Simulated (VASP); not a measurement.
Write the native input for VASP 6.6.1 that does the following.

```yaml
Task: single point
Functional: PBEsol
Potentials_or_basis: VASP PAW PBE potentials, release 64 (In_d, P)
Cutoff: 500 eV
k_mesh: 4 × 4 × 4
Occupations: gaussian, width 0.01 eV
Spin: no spin polarisation
Dipole_correction: no
Further_INCAR_settings: ALGO = Normal; EDIFF = 1e-06; NBANDS = 16
```

The structure of InP (gw) lies in POSCAR:

```
InP
1.0
   -0.0247883663      2.9440455955      2.9688339618
    2.9440455955     -0.0247883663      2.9688339618
    2.9192572292      2.9192572292      0.0000000000
In P
1 1
Direct
   -0.0013606542     -0.0013606542      0.0013606542
    0.2513606542      0.2513606542      0.2486393458
```

These files were run (other wordings do the same):

INCAR

```
SYSTEM = InP
  PREC = Accurate
  ENCUT = 500
  EDIFF = 1E-6
  ISMEAR = 0
  SIGMA = 0.01
  LREAL = .False.
  LASPH = .True.
  NELM = 120
  ALGO = Normal
  ISIF = 2
  LWAVE = .False.
  LCHARG = .False.
  GGA = PS
  NBANDS = 16
  GGA_COMPAT = .False.
```

KPOINTS

```
Automatic mesh
0
Gamma
  4 4 4
  0 0 0
```

Potentials or basis: VASP PAW PBE potentials, release 64 (In_d, P).

Run with:

```sh
$ cat potpaw_PBE.64/In_d/POTCAR potpaw_PBE.64/P/POTCAR > POTCAR
$ mpirun -np 1 vasp_std > vasp.out
```

Results of the run:

```json
{
 "Pressure": "-0.7 GPa",
 "Largest force": "0.004 eV/Å",
 "Band gap on the k mesh": "0.41 eV, direct"
}
```

Caveat: the k points lie up to 0.46 Å⁻¹ apart; the PAW data sets were made with another functional, which shifts forces and pressure a little; spin-orbit coupling is left out, which moves the levels of the heavy elements.

Wall time 10 s on 1 thread of Intel(R) Xeon(R) Platinum 8488C (Sapphire Rapids) (shared host), peak memory 0.16 GiB.
